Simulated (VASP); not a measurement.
Here is a VASP 6.6.1 calculation.

The input INCAR:

```
PREC = Accurate
ENCUT = 520
EDIFF = 1E-6
ISMEAR = 0
SIGMA = 0.05
LREAL = Auto
LASPH = True
NELM = 80
ALGO = Normal
ISIF = 2
LWAVE = False
LCHARG = False
GGA = PE
NBANDS = 206
```

The input KPOINTS:

```
regular mesh
0
Gamma
  2 2 1
```

The input POSCAR:

```
HfO2
1.0
    3.5580190000     -3.5580190000     -5.1718610000
    3.5580190000     -3.5580190000      5.1718610000
   -7.1160390000     -7.1160390000      0.0000000000
Hf O
16 32
Direct
    0.7500000000      0.2500000000      0.7500000000
    0.2500000000      0.7500000000      0.7500000000
    0.5000000000      0.0000000000      0.5000000000
    0.0000000000      0.5000000000      0.5000000000
    0.2500000000      0.7500000000      0.2500000000
    0.7500000000      0.2500000000      0.2500000000
    0.0000000000      0.5000000000      0.0000000000
    0.5000000000      0.0000000000      0.0000000000
    0.0000000000      0.0000000000      0.0000000000
    0.5000000000      0.5000000000      0.0000000000
    0.7500000000      0.7500000000      0.7500000000
    0.2500000000      0.2500000000      0.7500000000
    0.5000000000      0.5000000000      0.5000000000
    0.0000000000      0.0000000000      0.5000000000
    0.2500000000      0.2500000000      0.2500000000
    0.7500000000      0.7500000000      0.2500000000
    0.5263960000      0.2236040000      0.8750000000
    0.0263960000      0.7236040000      0.8750000000
    0.2763960000      0.9736040000      0.6250000000
    0.7763960000      0.4736040000      0.6250000000
    0.0263960000      0.7236040000      0.3750000000
    0.5263960000      0.2236040000      0.3750000000
    0.7763960000      0.4736040000      0.1250000000
    0.2763960000      0.9736040000      0.1250000000
    0.7236040000      0.5263960000      0.8750000000
    0.2236040000      0.0263960000      0.8750000000
    0.4736040000      0.2763960000      0.6250000000
    0.9736040000      0.7763960000      0.6250000000
    0.2236040000      0.0263960000      0.3750000000
    0.7236040000      0.5263960000      0.3750000000
    0.9736040000      0.7763960000      0.1250000000
    0.4736040000      0.2763960000      0.1250000000
    0.9736040000      0.2763960000      0.8750000000
    0.4736040000      0.7763960000      0.8750000000
    0.7236040000      0.0263960000      0.6250000000
    0.2236040000      0.5263960000      0.6250000000
    0.4736040000      0.7763960000      0.3750000000
    0.9736040000      0.2763960000      0.3750000000
    0.2236040000      0.5263960000      0.1250000000
    0.7236040000      0.0263960000      0.1250000000
    0.7763960000      0.9736040000      0.8750000000
    0.2763960000      0.4736040000      0.8750000000
    0.5263960000      0.7236040000      0.6250000000
    0.0263960000      0.2236040000      0.6250000000
    0.2763960000      0.4736040000      0.3750000000
    0.7763960000      0.9736040000      0.3750000000
    0.0263960000      0.2236040000      0.1250000000
    0.5263960000      0.7236040000      0.1250000000
```

Potentials or basis: VASP PAW PBE potentials, release 64 (Hf_pv, O).

The run is started by

```sh
$ cat potpaw_PBE.64/Hf_pv/POTCAR potpaw_PBE.64/O/POTCAR > POTCAR
$ mpirun -np 1 vasp_std > vasp.out
```

Problem. Estimate the largest force.

Solution. 0.078 eV/Å.

Problem. What does it give for the pressure?

Solution. 6.6 GPa.

Stress tensor (GPa, compression positive):
```
6.79 0.00 0.00
0.00 6.79 0.00
0.00 0.00 6.16
```

Caveat: the k points lie up to 0.62 Å⁻¹ apart.

Time and hardware: the PBE single point behind this (48 atoms in its input) needed 14 min of wall time on one MPI rank of Intel Xeon 8481C. The host was shared with other jobs, which can slow a run.
